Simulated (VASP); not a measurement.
Write the native input for VASP 6.6.1 that does the following.

```
Task                   : single point
Functional             : PBE
Potentials or basis    : VASP PAW PBE potentials, release 64 (Rb_sv, Zn)
Cutoff                 : 520 eV
k mesh                 : 6 × 6 × 6
Occupations            : fermi-dirac, width 0.05 eV
Spin                   : no spin polarisation
Dipole correction      : no
Further INCAR settings : ALGO = Fast; EDIFF = 1e-06; NBANDS = 28
```

The structure of Rb3Zn lies in POSCAR:

```
Rb3Zn
1.0
   -3.1396880000      3.1396880000      6.3175350000
    3.1396880000     -3.1396880000      6.3175350000
    3.1396880000      3.1396880000     -6.3175350000
Rb Zn
3 1
Direct
    0.4964240000      0.5027780000     -0.0029750000
    0.2490740000      0.7506530000      0.4988620000
    0.7498340000      0.2481850000      0.4916970000
   -0.0016080000     -0.0052400000     -0.0014260000
```

This cell differs from its parent crystal: atoms moved at random.

One way to write it, as run:

INCAR

```
SYSTEM = Rb3Zn
PREC = Accurate
ENCUT = 520
EDIFF = 1E-6
ISMEAR = -1
SIGMA = 0.05
LREAL = .False.
LASPH = .True.
NELM = 80
ALGO = Fast
ISIF = 2
LWAVE = .False.
LCHARG = .True.
GGA = PE
LELF = .True.
LVHAR = .True.
NBANDS = 28
```

KPOINTS

```
Automatic mesh
0
Gamma
  6 6 6
  0 0 0
```

Potentials or basis: VASP PAW PBE potentials, release 64 (Rb_sv, Zn).

Command:

```console
$ cat potpaw_PBE.64/Rb_sv/POTCAR potpaw_PBE.64/Zn/POTCAR > POTCAR
$ mpirun -np 1 vasp_std > vasp.out
```

It gave:

| Quantity | Value |
| --- | --- |
| Pressure | 0.1 GPa |
| Largest force | 0.024 eV/Å |
| Band gap on the k mesh | zero (an odd number of electrons rules out a gap without spin polarisation) |

Caveat: the cell differs from its parent crystal (atoms moved at random).

It took 15 min on 1 thread of Intel(R) Xeon(R) Platinum 8488C (Sapphire Rapids), on a shared host, peak memory 0.95 GiB.
